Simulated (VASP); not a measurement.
# TaN (P-6m2) in VASP: notebook, part 2 of 2

VASP 6.6.1. Earlier steps stand in the parts before.

### 3 Single point, LDA

This run uses another cell than the first one, of 10.43 Å³/atom.

INCAR reads:

```
  PREC = Accurate
  ENCUT = 600
  EDIFF = 1E-6
  ISMEAR = -1
  SIGMA = 0.15
  LREAL = F
  LASPH = T
  NELM = 120
  ALGO = Normal
  ISIF = 2
  LWAVE = F
  LCHARG = F
  NBANDS = 15
  GGA_COMPAT = F
```

KPOINTS reads:

```
regular mesh
0
Gamma
  18 18 14
```

POSCAR reads:

```
TaN
1.0
    2.9068983749      0.0000000000      0.0000000000
   -1.4534491874      2.5174478389      0.0000000000
    0.0000000000      0.0000000000      2.8508655658
Ta N
1 1
Direct
    0.3333333333      0.6666666667      0.5000000000
    0.0000000000      0.0000000000      0.0000000000
```

Potentials or basis: VASP PAW LDA potentials, release 64 (Ta_pv, N).

On the command line:

```console
> cat potpaw_LDA.64/Ta_pv/POTCAR potpaw_LDA.64/N/POTCAR > POTCAR
> mpirun -np 1 vasp_std > vasp.out
```

OUTCAR:

```text
PREC = Accurate
   ENCUT = 600
   EDIFF = 1E-6
   ISMEAR = -1
   LREAL = F
   LASPH = T
   NELM = 120
   ISIF = 2

 ion  position               nearest neighbor table
   1  0.333  0.667  0.500-   2 2.20   2 2.20   2 2.20   2 2.20   2 2.20   2 2.20
   2  0.000  0.000  0.000-   1 2.20   1 2.20   1 2.20   1 2.20   1 2.20   1 2.20

  LATTYP: Found a hexagonal cell.
 ALAT       =     2.9068983749
 C/A-ratio  =     0.9807241940

  Lattice vectors:

 A1 = (   2.9068983749,   0.0000000000,   0.0000000000)
 A2 = (  -1.4534491874,   2.5174478389,   0.0000000000)
 A3 = (   0.0000000000,   0.0000000000,   2.8508655658)

Analysis of symmetry for initial positions (statically):
=====================================================================
 Subroutine PRICEL returns:
 Original cell was already a primitive cell.

 Routine SETGRP: Setting up the symmetry group for a
 hexagonal supercell.

 Subroutine GETGRP returns: Found 12 space group operations
 (whereof 12 operations were pure point group operations)
 out of a pool of 24 trial point group operations.

The static configuration has the point symmetry D_3h.

Analysis of symmetry for dynamics (positions and initial velocities):
=====================================================================
 Subroutine PRICEL returns:
 Original cell was already a primitive cell.

 Routine SETGRP: Setting up the symmetry group for a
 hexagonal supercell.

 Subroutine GETGRP returns: Found 12 space group operations
 (whereof 12 operations were pure point group operations)
 out of a pool of 24 trial point group operations.

The dynamic configuration has the point symmetry D_3h.

 Subroutine INISYM returns: Found 12 space group operations
 (whereof 12 operations are pure point group operations),
 and found     1 'primitive' translations

----------------------------------------------------------------------------------------

                                     Primitive cell

  volume of cell :      20.8625

[... 112 lines left out ...]
   LORBIT       =      0    0 simple, 1 ext, 2 COOP (PROOUT), +10 PAW based schemes
   GGA     = CA    functional components
   LHFCALC =     F    Hartree Fock is set to
   AEXX    =    0.0000 exact exchange contribution
   IVDW    =     0    specifies the selected vdW correction
   LEPSILON=     F    determine dielectric tensor
   LRPA    =     F    only Hartree local field effects (RPA)
 non-spin polarized calculation
  energy-cutoff  :      600.00
  volume of cell :       20.86
 maximum number of plane-waves:       711
 NGX is ok and might be reduce to    24

 number of electron      16.0000000 magnetization

 Free energy of the ion-electron system (eV)
  ---------------------------------------------------
  ext. energy  EPLUGINS =         0.00000000
  ---------------------------------------------------
  free energy    TOTEN  =       -24.72181579 eV

  energy without entropy =      -24.71100710  energy(sigma->0) =      -24.71641145

 E-fermi :   8.5000     XC(G=0): -13.7576

 val. band max:        8.4762846578   @ k =   0.0556   0.0000   0.4286
 cond. band min:       8.5464448995   @ k =   0.0000   0.0000   0.3571
 fundamental gap:      0.0701602417
 Fermi energy:         8.5000477353

 k-point     1 :       0.0000    0.0000    0.0000
  band No.  band energies     occupation
      1     -26.0771      2.00000
      2     -25.7946      2.00000
      3     -25.7946      2.00000
      4      -9.3265      2.00000
      5       3.7651      2.00000
      6       3.7651      2.00000
      7       4.1085      2.00000
      8       5.5518      2.00000
      9      11.0682      0.00000
     10      12.1955      0.00000
     11      12.1955      0.00000
     12      12.5824      0.00000
     13      12.5824      0.00000
     14      20.9676      0.00000
[... 401 lines left out ...]
      2     -26.1417      2.00000
      3     -25.9105      2.00000
      4      -6.8353      2.00000
      5       0.2413      2.00000
      6       3.1811      2.00000
      7       4.1326      2.00000
      8       6.1138      2.00000
      9      10.8065      0.00000
     10      11.6596      0.00000
     11      13.2461      0.00000
     12      14.7144      0.00000
     13      17.4938      0.00000
     14      20.8795      0.00000
     15      21.1544      0.00000

 [... further k-points ...]
[... 5 lines left out ...]
  --------------------------------------------------------------------------------------
  -------------------------------------------------------------------------------------
  Total        0.2469698      0.2469698      0.2730170      0.0000000      0.0000000     -0.0000000
  in kB       18.9665042     18.9665042     20.9668478      0.0000000      0.0000000     -0.0000000
  external PRESSURE =      19.6332854 kB  Pullay stress =       0.0000000 kB

 VOLUME and BASIS-vectors are now :
 -----------------------------------------------------------------------------
  energy-cutoff  :      600.00
  volume of cell :       20.86
      direct lattice vectors                 reciprocal lattice vectors
     2.906898375  0.000000000  0.000000000     0.344009274  0.198613847  0.000000000
    -1.453449187  2.517447839  0.000000000     0.000000000  0.397227694  0.000000000
     0.000000000  0.000000000  2.850865566     0.000000000  0.000000000  0.350770661

 POSITION                                       TOTAL-FORCE (eV/Angst)
 -----------------------------------------------------------------------------------
     -0.00000      1.67830      1.42543        -0.000000     -0.000000      0.000000
      0.00000      0.00000      0.00000         0.000000      0.000000      0.000000
 -----------------------------------------------------------------------------------
    total drift:                                0.000000     -0.000000     -0.000000

  FREE ENERGIE OF THE ION-ELECTRON SYSTEM (eV)
  ---------------------------------------------------
  free  energy   TOTEN  =       -24.7218157877 eV

  energy  without entropy=      -24.7110071041  energy(sigma->0) =      -24.71641145
```

OSZICAR:

```text
N       E                     dE             d eps       ncg     rms          rms(c)
DAV:   1     0.952656278047E+02    0.95266E+02   -0.95462E+03  8880   0.126E+03
DAV:   2    -0.243111437345E+02   -0.11958E+03   -0.11241E+03 10749   0.320E+02
DAV:   3    -0.272456735885E+02   -0.29345E+01   -0.29181E+01 10693   0.450E+01
DAV:   4    -0.272565643697E+02   -0.10891E-01   -0.10886E-01 11022   0.306E+00
DAV:   5    -0.272566223606E+02   -0.57991E-04   -0.57983E-04 10798   0.212E-01    0.249E+01
DAV:   6    -0.248537414399E+02    0.24029E+01   -0.42957E+00 10484   0.235E+01    0.106E+01
DAV:   7    -0.247616837837E+02    0.92058E-01   -0.49400E-01  9335   0.552E+00    0.722E+00
DAV:   8    -0.247274423691E+02    0.34241E-01   -0.12992E-01 10315   0.308E+00    0.136E+00
DAV:   9    -0.247220111373E+02    0.54312E-02   -0.11387E-02  9608   0.868E-01    0.177E-01
DAV:  10    -0.247218812512E+02    0.12989E-03   -0.63987E-04 10406   0.305E-01    0.123E-01
DAV:  11    -0.247218150630E+02    0.66188E-04   -0.10005E-04  9741   0.929E-02    0.123E-02
DAV:  12    -0.247218157877E+02   -0.72468E-06   -0.71772E-06  9545   0.227E-02
   1 F= -.24721816E+02 E0= -.24716411E+02  d E =-.108087E-01
```

stdout:

```text
POSCAR found type information on POSCAR TaN
 POSCAR found :  2 types and       2 ions
 scaLAPACK will be used
 LDA part: xc-table for (Slater(with rela. corr.)+CA(PZ))
 , standard interpolation
 POSCAR, INCAR and KPOINTS ok, starting setup
 FFT: planning ... GRIDC
 FFT: planning ... GRID_SOFT
 FFT: planning ... GRID
 WAVECAR not read
 entering main loop
```

Wall time 1.8 min (1 thread of Intel Xeon 8259CL, shared host); peak memory 0.22 GiB.

Results:

```
Free energy            : -24.7218 eV
Pressure               : 2.0 GPa
Band gap on the k mesh : zero (bands 8 and 9 overlap by 0.38 eV)
```

Stress tensor (GPa, compression positive):
```
1.90 0.00 0.00
0.00 1.90 0.00
0.00 0.00 2.10
```

Levels at points of the mesh, in eV from the Fermi level:
| k point | band 4 | band 5 | band 6 | band 7 | band 8 | band 9 | band 10 | band 11 | band 12 | band 13 |
| --- | --- | --- | --- | --- | --- | --- | --- | --- | --- | --- |
| (0.00, 0.00, 0.00) | -17.83 | -4.73 | -4.73 | -4.39 | -2.95 | 2.57 | 3.70 | 3.70 | 4.08 | 4.08 |
| (0.50, 0.00, 0.00) | -15.36 | -8.46 | -5.38 | -3.65 | -3.23 | 3.04 | 4.18 | 5.34 | 5.47 | 7.84 |
| (0.00, 0.00, 0.50) | -14.91 | -9.54 | -3.90 | -3.90 | -0.16 | -0.16 | 2.50 | 3.33 | 3.33 | 8.54 |
| (0.50, 0.00, 0.50) | -15.77 | -7.52 | -6.29 | -5.91 | -0.25 | 4.38 | 5.54 | 6.31 | 7.31 | 10.61 |

Caveat: spin-orbit coupling is left out, which moves the levels of the heavy elements.

### 4 Relaxation of cell and atoms, LDA

This run uses another cell than the first one, of 10.43 Å³/atom.

INCAR reads:

```
  PREC = Accurate
  ENCUT = 600
  EDIFF = 1E-7
  ISMEAR = -1
  SIGMA = 0.15
  LREAL = F
  LASPH = T
  NELM = 120
  ALGO = Normal
  ISIF = 3
  LWAVE = F
  LCHARG = F
  IBRION = 2
  NSW = 80
  EDIFFG = -0.001
  GGA_COMPAT = F
  NELMIN = 4
```

KPOINTS is that of step 3.

POSCAR reads:

```
TaN
1.0
    2.9065292379      0.0000000000      0.0000000000
   -1.4532646189      2.5171281569      0.0000000000
    0.0000000000      0.0000000000      2.8516193967
Ta N
1 1
Direct
    0.3333333333      0.6666666667      0.5000000000
    0.0000000000      0.0000000000      0.0000000000
```

Potentials or basis: VASP PAW LDA potentials, release 64 (Ta_pv, N).

On the command line:

```console
> cat potpaw_LDA.64/Ta_pv/POTCAR potpaw_LDA.64/N/POTCAR > POTCAR
> mpirun -np 1 vasp_std > vasp.out
```

OUTCAR:

```text
PREC = Accurate
   ENCUT = 600
   EDIFF = 1E-7
   ISMEAR = -1
   LREAL = F
   LASPH = T
   NELM = 120
   ISIF = 3
   IBRION = 2
   NSW = 80
   EDIFFG = -0.001
   NELMIN = 4

 ion  position               nearest neighbor table
   1  0.333  0.667  0.500-   2 2.20   2 2.20   2 2.20   2 2.20   2 2.20   2 2.20
   2  0.000  0.000  0.000-   1 2.20   1 2.20   1 2.20   1 2.20   1 2.20   1 2.20

  LATTYP: Found a hexagonal cell.
 ALAT       =     2.9065292379
 C/A-ratio  =     0.9811081064

  Lattice vectors:

 A1 = (   2.9065292379,   0.0000000000,   0.0000000000)
 A2 = (  -1.4532646189,   2.5171281569,   0.0000000000)
 A3 = (   0.0000000000,   0.0000000000,   2.8516193967)

Analysis of symmetry for initial positions (statically):
=====================================================================
 Subroutine PRICEL returns:
 Original cell was already a primitive cell.

[... 440 lines left out ...]
  band No.  band energies     occupation
      1     -26.1472      2.00000
      2     -25.8676      2.00000
      3     -25.8676      2.00000
      4      -9.3429      2.00000
      5       3.7325      2.00000
      6       3.7325      2.00000
      7       4.0776      2.00000
      8       5.5022      2.00000
      9      10.9731      0.00000
     10      12.1159      0.00000
     11      12.1159      0.00000
     12      12.4964      0.00000
[... 331 lines left out ...]
 k-point    24 :       0.3889    0.1111    0.0000
  band No.  band energies     occupation
      1     -26.9542      2.00000
      2     -26.2086      2.00000
      3     -25.9839      2.00000
      4      -6.8725      2.00000
      5       0.2141      2.00000
      6       3.1515      2.00000
      7       4.0937      2.00000
      8       6.0702      2.00000
      9      10.7368      0.00000
     10      11.5822      0.00000
     11      13.1545      0.00000
     12      14.6195      0.00000

 [... further k-points ...]
[... 5 lines left out ...]
  --------------------------------------------------------------------------------------
  -------------------------------------------------------------------------------------
  Total       -0.0006906     -0.0006906     -0.0006045     -0.0000000      0.0000000     -0.0000000
  in kB       -0.0527684     -0.0527684     -0.0461866     -0.0000000      0.0000000     -0.0000000
  external PRESSURE =      -0.0505744 kB  Pullay stress =       0.0000000 kB
[... 17 lines left out ...]
  FREE ENERGIE OF THE ION-ELECTRON SYSTEM (eV)
  ---------------------------------------------------
  free  energy   TOTEN  =       -24.7224687945 eV

  energy  without entropy=      -24.7116772732  energy(sigma->0) =      -24.71707303

 reached required accuracy - stopping structural energy minimisation
```

CONTCAR:

```text
TaN
   1.00000000000000
     2.9118916433250588    0.0000000000001065    0.0000000000000000
    -1.4559458216123446    2.5217721362236403    0.0000000000000000
     0.0000000000000000   -0.0000000000000000    2.8556514946096354
  Ta              N
     1     1
Direct
     0.3333333332999970    0.6666666667000030    0.5000000000000000
     0.0000000000000000    0.0000000000000000    0.0000000000000000

  0.00000000E+00  0.00000000E+00  0.00000000E+00
  0.00000000E+00  0.00000000E+00  0.00000000E+00
```

It took 4.9 min on 1 thread of Intel Xeon 8259CL, shared host; peak memory 0.23 GiB.

Results:

* Free energy: -24.7225 eV
* Relaxed volume: 10.48 Å³/atom
* Relaxed cell: a = 2.912 Å, b = 2.912 Å, c = 2.856 Å, α = 90.00°, β = 90.00°, γ = 120.00°
* Space group after relaxing (to 0.1 Å): P-6m2 (No. 187)
* Energy gained by relaxing: 0.3 meV/atom
* Ionic steps: 8
* Pressure after relaxing: 0.0 GPa
* Band gap on the k mesh: zero (bands 8 and 9 overlap by 0.38 eV)

Step by step:
```csv
step,energy change (eV),largest force (eV/Å),pressure (GPa),volume (Å³)
1,0.0000,0.0000,1.94,20.86
2,0.0036,0.0000,-4.89,21.25
3,-0.0006,0.0000,-0.01,20.97
4,-0.0006,0.0000,0.02,20.97
5,-0.0006,0.0000,0.02,20.97
6,-0.0006,0.0000,0.02,20.97
7,-0.0006,0.0000,-0.04,20.97
8,-0.0006,0.0000,-0.01,20.97
```

Final structure:
```
CELL_PARAMETERS angstrom
2.91189 0.00000 0.00000
-1.45595 2.52177 0.00000
0.00000 0.00000 2.85565
ATOMIC_POSITIONS crystal
Ta 0.33333 0.66667 0.50000
N 0.00000 0.00000 0.00000
```

Levels at points of the mesh, in eV from the Fermi level:
| k point | band 6 | band 7 | band 8 | band 9 | band 10 | band 11 |
| --- | --- | --- | --- | --- | --- | --- |
| (0.00, 0.00, 0.00) | -4.71 | -4.37 | -2.94 | 2.53 | 3.67 | 3.67 |
| (0.50, 0.00, 0.00) | -5.36 | -3.63 | -3.22 | 3.02 | 4.15 | 5.31 |
| (0.00, 0.00, 0.50) | -3.88 | -3.88 | -0.16 | -0.16 | 2.49 | 3.31 |
| (0.50, 0.00, 0.50) | -6.27 | -5.88 | -0.26 | 4.35 | 5.50 | 6.27 |

Caveat: spin-orbit coupling is left out, which moves the levels of the heavy elements.

### 5 Relaxation of cell and atoms, LDA, target pressure 25 GPa, at which the enthalpy is minimised

This run uses another cell than the first one, of 10.43 Å³/atom.

INCAR reads:

```
PREC     = Accurate       # precision mode
ENCUT    = 600            # plane-wave cutoff, eV
EDIFF    = 1E-7           # SCF threshold, eV
ISMEAR   = -1             # smearing method
SIGMA    = 0.15           # smearing width, eV
LREAL    = False          # projectors in reciprocal space
LASPH    = True           # aspherical terms in the spheres
NELM     = 120            # most SCF steps
ALGO     = Normal         # electronic algorithm
ISIF     = 3              # what is computed and relaxed
LWAVE    = False          # write WAVECAR
LCHARG   = False          # write CHGCAR
GGA      = CA             # functional
IBRION   = 2              # ionic algorithm
NSW      = 80             # ionic steps
EDIFFG   = -0.001         # ionic threshold
PSTRESS  = 250.0        
GGA_COMPAT= False        
NELMIN   = 4
```

KPOINTS is that of step 4.

POSCAR reads:

```
TaN
1.0
    2.9068983749      0.0000000000      0.0000000000
   -1.4534491874      2.5174478389      0.0000000000
    0.0000000000      0.0000000000      2.8508655658
Ta N
1 1
Direct
    0.3333333333      0.6666666667      0.5000000000
    0.0000000000      0.0000000000      0.0000000000
```

On the command line:

```console
> cat potpaw_LDA.64/Ta_pv/POTCAR potpaw_LDA.64/N/POTCAR > POTCAR
> mpirun -np 1 vasp_std > vasp.out
```

Run time: 7.9 min. Hardware: 1 thread of Intel Xeon 8259CL, shared host; peak memory 0.24 GiB.

The run converged. Its results:

```
Free energy                                                : -24.6344 eV
Relaxed volume                                             : 9.89 Å³/atom
Relaxed cell                                               : a = 2.852 Å, b = 2.852 Å, c = 2.808 Å, α = 90.00°, β = 90.00°, γ = 120.00°
Space group after relaxing (to 0.1 Å)                      : P-6m2 (No. 187)
Energy change on relaxing (the run minimises the enthalpy) : +43.7 meV/atom
Ionic steps                                                : 12
Pressure after relaxing                                    : 25.0 GPa
Band gap on the k mesh                                     : zero (bands 8 and 9 overlap by 0.38 eV)
```

The path:
```
step  energy change (eV)  largest force (eV/Å)  pressure (GPa)  volume (Å³)
   1              0.0000                0.0000            1.96        20.86
   2              1.5775                0.0000          143.27        16.65
   3              0.0753                0.0000           23.12        19.87
   4              0.0847                0.0000           24.65        19.80
   5              0.0879                0.0000           25.14        19.78
   6              0.0895                0.0000           25.18        19.77
   7              0.0884                0.0000           25.17        19.78
   8              0.0884                0.0000           25.17        19.78
   9              0.0848                0.0000           24.63        19.80
  10              0.0874                0.0000           24.99        19.78
  11              0.0874                0.0000           25.02        19.78
  12              0.0874                0.0000           25.01        19.78
```

Final structure:
```xyz
2
Lattice="2.8521 0.0000 0.0000 -1.4260 2.4700 0.0000 0.0000 0.0000 2.8082" Properties=species:S:1:pos:R:3 pbc="T T T"
Ta    0.0000    1.6466    1.4041
N     0.0000    0.0000    0.0000
```

Levels at points of the mesh, in eV from the Fermi level:
```csv
k point,band 4,band 5,band 6,band 7,band 8,band 9,band 10,band 11,band 12
"(0.00, 0.00, 0.00)",-18.25,-4.97,-4.97,-4.69,-3.04,3.00,3.91,3.91,4.38
"(0.50, 0.00, 0.00)",-15.56,-8.77,-5.72,-3.91,-3.32,3.22,4.53,5.61,5.90
"(0.00, 0.00, 0.50)",-15.01,-9.89,-4.08,-4.08,-0.21,-0.21,2.58,3.50,3.50
"(0.50, 0.00, 0.50)",-16.13,-7.85,-6.51,-6.22,-0.15,4.77,5.99,6.77,7.82
```

Caveat: the cell is relaxed towards a set pressure, so the run minimises the enthalpy, not the energy; spin-orbit coupling is left out, which moves the levels of the heavy elements. LDA usually gives volumes a few per cent too small.

### 6 Overview

| task | cell | gap on the mesh (eV) | pressure (GPa) |
| --- | --- | --- | --- |
| single point | a = 2.847, b = 2.847, c = 2.803 Å, angles 90.0, 90.0, 120.0°, 2 atoms | none | 27.5 |
| single point | a = 2.907, b = 2.907, c = 2.851 Å, angles 90.0, 90.0, 120.0°, 2 atoms | none | 2.0 |
| relaxation of cell and atoms | relaxed from a = 2.907, b = 2.907, c = 2.852 Å, angles 90.0, 90.0, 120.0°, 2 atoms | none | 0.0 |
| relaxation of cell and atoms | relaxed to 25 GPa from a = 2.907, b = 2.907, c = 2.851 Å, angles 90.0, 90.0, 120.0°, 2 atoms | none | 25.0 |

Alike in all rows: level LDA; potentials or basis VASP PAW LDA potentials, release 64 (Ta_pv, N); no spin polarisation; k mesh 18 × 18 × 14; cutoff (eV) 600; smearing fermi-dirac 0.15 eV.

Caveats: spin-orbit coupling is left out, which moves the levels of the heavy elements; the cell stands under pressure (at least some runs); the cell is relaxed towards a set pressure, so the run minimises the enthalpy, not the energy (at least some runs).

Total energies depend on the potentials used, so only differences within one code and one set of settings carry meaning.

The gap in the log of VASP goes by the Fermi energy; the results here count the filled bands.